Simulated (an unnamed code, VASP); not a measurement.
**Two plane-wave programs on TaCrS3**

```xyz
5
Lattice="4.2807 0.0000 0.0000 0.0000 4.2807 0.0000 0.0000 0.0000 4.3002" Properties=species:S:1:pos:R:3 pbc="T T T"
Ta    2.1404    2.1404    2.1501
Cr    0.0000    0.0000    0.0000
S     2.1404    2.1404    0.0000
S     2.1404    0.0000    2.1501
S     0.0000    2.1404    2.1501
```

Alike in both runs: task relaxation of cell and atoms; functional PBE; k mesh 4 × 4 × 4; occupations gaussian, width 0.1 eV; collinear spin.

```csv
,VASP,unnamed code
version,VASP 6.6.1,unnamed code
potentials or method,"VASP PAW PBE potentials, release 64 (Ta_pv, Cr_pv, S)","scalar-relativistic, plane waves, PAW"
plane-wave cutoff (eV),600,420
valence electrons in the cell,41,45
```

The unnamed code gave:

* gap on the k mesh at the Fermi level, each at its own relaxed structure (eV): none
* net moment per atom (μB): 0.93
* size of the moment on the site where the two differ most (μB): 4.43
* relaxed volume (Å³/atom): 21.92
* relaxed length of the cell vector where the two differ most in proportion (Å): 4.786

Q: What did VASP give for the same quantities?

A: gap on the k mesh at the Fermi level, each at its own relaxed structure (eV): none; net moment per atom (μB): 0.92; size of the moment on the site where the two differ most (μB): 4.20; relaxed volume (Å³/atom): 21.92; relaxed length of the cell vector where the two differ most in proportion (Å): 4.790.

Site moments also hang on the region over which each program counts them. A gap of «none» marks a metal or a gap that the smearing closes. VASP's potentials hold 41 valence electrons a cell and the unnamed code's 45, so a difference there can come from the potentials and not from the codes.

The k mesh is coarse, so the values compare programs but aren't converged. Spin-orbit coupling is off throughout. Noted on VASP's run: the volume moved by over 15 %; too few bands were computed for a metal, which touches its energy and stress.

Run times:

- unnamed code: 52 s of wall time on 1 thread of an Arm Neoverse V2, started by `dft run input.yaml --threads 1 --pin off --max-ram 2560MiB --backend cpu --events-out ev --progress --plain --runs-dir out`.

Each time is that of a single run on a shared host, so it is rough. The unnamed code's time covers its whole relaxation, of 8 steps. The unnamed code was a development build.
